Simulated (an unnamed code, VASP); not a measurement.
# Two plane-wave programs on AlN

```
Al N
1.0
    -3.11356    0.00000    0.00000
     0.00000    5.39284    0.00000
     1.55678   -2.69642   -4.98335
Al N
4 4
Cartesian
  -1.5744 -0.8728 -4.9758
  -0.0176 1.8236 -4.9758
  0.0176 3.5693 -2.4841
  -1.5392 0.8728 -2.4841
  -1.5411 -0.8428 -3.0723
  0.0157 1.8536 -3.0723
  -0.0157 3.5392 -0.5807
  -1.5725 0.8428 -0.5807
```

Change from the starting cell: mode 4 frozen in at -0.018 Å and mode 15 at +0.056 Å (largest displacements).

Alike in both runs: task single point; functional PBEsol; k mesh 8 × 8 × 8; occupations gaussian, width 0.05 eV; no spin polarisation.

|  | VASP | unnamed code |
| --- | --- | --- |
| version | VASP 6.6.1 | unnamed code |
| potentials or method | VASP PAW PBE potentials, release 64 (Al, N) | scalar-relativistic, plane waves, PAW |
| plane-wave cutoff (eV) | 520 | 520 |
| valence electrons in the cell | 32 | 32 |

|  | VASP | unnamed code | unnamed code less VASP |
| --- | --- | --- | --- |
| gap on the k mesh at the Fermi level (eV) | 4.09 | 4.07 | -0.016 |
| least direct gap on the mesh (eV) | 4.09 | 4.07 | -0.016 |
| pressure (GPa) | 1.1 | 1.0 | -0.03 |
| traceless stress, the component that is largest in VASP (GPa) | 7.29 | 7.19 | -0.099 |
| rms of the force components (eV/Å) | 0.793 | 0.786 | -0.0072 |

VASP's potentials were made for PBE, not for PBEsol, and the unnamed code warns of the same on its side. Atom by atom the forces differ by 0.007 eV/Å (rms over components). With one functional, cell and mesh, what is left measures potentials, basis and numerics.

Run times:

|  | VASP | unnamed code |
| --- | --- | --- |
| wall time | not given | 15 s |
| run on | 1 core | 2 threads |
| processor | Intel Xeon Platinum 8259CL (Skylake/Cascade Lake) | Arm Neoverse V1 |
| launch command | `mpirun -np 1 vasp_std > vasp.out` | `dft run input.yaml --threads 2 --pin off --max-ram 4096MiB --backend cpu --events-out ev --progress --plain --runs-dir out` |

Each run was timed once on a host shared with other jobs, which can slow it. A run may also have computed things that aren't shown. The unnamed code was a development build. These times show the scale of the cost.
